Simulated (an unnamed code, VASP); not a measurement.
## Two plane-wave programs on Al2O3

```
CELL_PARAMETERS angstrom
3.01748 0.00000 0.00000
-1.50874 2.61322 0.00000
0.00000 0.00000 7.57464
ATOMIC_POSITIONS crystal
Al 0.00000 0.00000 0.27795
Al 0.00000 0.00000 0.72205
O 0.33333 0.66667 0.19945
O 0.66667 0.33333 0.80055
O 0.00000 0.00000 0.50000
```

Alike in both runs: task relaxation of cell and atoms; functional PBEsol; k mesh 12 × 12 × 4; no spin polarisation.

|  | VASP | unnamed code |
| --- | --- | --- |
| version | VASP 6.6.1 | unnamed code |
| potentials or method | VASP PAW PBE potentials, release 64 (Al, O_h), cutoff 1340 eV | plane waves, PAW |
| occupations | gaussian, width 0.01 eV | fixed |
| valence electrons in the cell | 24 | 24 |

The unnamed code gave:

| Quantity | Value |
| --- | --- |
| relaxed volume (Å³/atom) | 12.39 |
| relaxed length of the cell vector where the two differ most in proportion (Å) | 8.011 |

**Question.** Which values does VASP return?

**Answer.** Relaxed volume (Å³/atom): 11.89; relaxed length of the cell vector where the two differ most in proportion (Å): 7.691.

VASP's potentials were made for PBE, not for PBEsol.
